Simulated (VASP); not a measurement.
Set up this calculation in VASP 6.6.1, as the native input.

```
Task                   : single point
Functional             : PBE
Potentials or basis    : VASP PAW PBE potentials, release 64 (Si, N, Al)
Cutoff                 : 520 eV
k mesh                 : 1 × 1 × 1
Occupations            : fermi-dirac, width 0.01 eV
Spin                   : collinear spin
Starting moments       : [0.01, 0.02, 0.0, 0.01, 0.0, 0.01, 0.02, 0.03, 0.0, 0.01, 0.0, 0.0, 0.0, 0.0, 0.0, 0.01, 0.01, 0.0, 0.0, 0.01, 0.0, 0.0, 0.02, 0.0, 0.0, 0.02, 0.01, 0.0, 0.07] μB
Fixed moment           : 1 μB
Dipole correction      : no
Further INCAR settings : ALGO = Normal; EDIFF = 1e-06; NBANDS = 90
```

The structure of AlSi12N16 (a cell with a defect) lies in POSCAR:

```
AlSi12N16
1.0
    7.6633883300      0.0000000000      0.0000000000
   -3.8316941700      6.6366889800      0.0000000000
    0.0000000000      0.0000000000      5.8522780000
Si N Al
12 16 1
Direct
    0.2255787278      0.8177464721      0.3836400116
    0.4069739230      0.2280106849      0.1206513088
    0.8097645688      0.5784134245      0.1205865477
    0.1752260397      0.4030170780      0.3707096621
    0.5880215517      0.7659213827      0.3738357952
    0.7752575451      0.1705954586      0.1206326835
    0.2256652796      0.8178590283      0.8577984504
    0.4175904953      0.2408146600      0.6206304622
    0.8430178575      0.6105579171      0.6206091030
    0.1752691176      0.4030601717      0.8706314020
    0.5880393262      0.7659558878      0.8674709233
    0.7707713534      0.1737542626      0.6206543845
    0.3290362962      0.6630615075      0.3776182540
    0.6641077352      0.3229815359      0.1206287535
    0.9615154859      0.7008381761      0.3521910613
    0.2872504782      0.9608527715      0.1206854835
    0.6511622859      0.6893565472      0.1206478913
    0.3387949354      0.3034172621      0.3682348993
    0.0325647434      0.3603552927      0.1206619029
    0.6961520765      0.0304172759      0.3704569400
    0.3290608350      0.6631064094      0.8636488219
    0.6823026012      0.3452759361      0.6205530564
    0.9615579847      0.7004557565      0.8889369234
    0.3023035620      0.9759285119      0.6206612194
    0.6729075043      0.7069294665      0.6206721554
    0.3388770859      0.3034894367      0.8730429416
    0.0350750553      0.3107429030      0.6206993243
    0.6960425917      0.0304493703      0.8708349125
   -0.0013139313     -0.0455180288      0.1209170173
```

These files were run (other wordings do the same):

INCAR

```
SYSTEM = AlSi12N16
PREC = Accurate ; ENCUT = 520
EDIFF = 1E-6 ; ISMEAR = -1
SIGMA = 0.01 ; LREAL = .False.
LASPH = .True. ; NELM = 200
ALGO = Normal ; ISIF = 2
LWAVE = .False. ; LCHARG = .False.
ISPIN = 2 ; MAGMOM = 0.01 0.02 0 0.01 0 0.01 0.02 0.03 0 0.01 0 0 0 0 0 0.01 0.01 0 0 0.01 0 0 0.02 0 0 0.02 0.01 0 0.07
LORBIT = 11 ; NUPDOWN = 1.0
GGA = PE ; NBANDS = 90
GGA_COMPAT = .False.
```

KPOINTS

```
regular mesh
0
Gamma
  1 1 1
  0 0 0
```

Potentials or basis: VASP PAW PBE potentials, release 64 (Si, N, Al).

Launch:

```console
$ cat potpaw_PBE.64/Si/POTCAR potpaw_PBE.64/N/POTCAR potpaw_PBE.64/Al/POTCAR > POTCAR
$ mpirun -np 1 vasp_gam > vasp.out
```

Results of the run:

* Pressure: 4.7 GPa
* Largest force: 0.032 eV/Å
* Net moment: 1.00 μB per cell
* Site moments: Si +0.03, +0.00, +0.04, +0.08 (each value once); N -0.00, +0.03, +0.01, +0.00 (each value once); Al +0.03 μB
* Valence electrons inside the program's atomic spheres: Si 1.60, 1.64, 1.67, 1.61, 1.63, 1.59 (each value once); N 3.97, 3.98, 3.94, 3.91, 3.93, 3.92 (each value once); Al 0.82

Caveat: the k points lie up to 1.07 Å⁻¹ apart; the total moment is fixed, so each spin has its own Fermi level.

Run time: 110 s on 1 thread of Intel(R) Xeon(R) Platinum 8259CL CPU @ 2.50GHz (Skylake/Cascade Lake), on a shared host, peak memory 0.54 GiB.
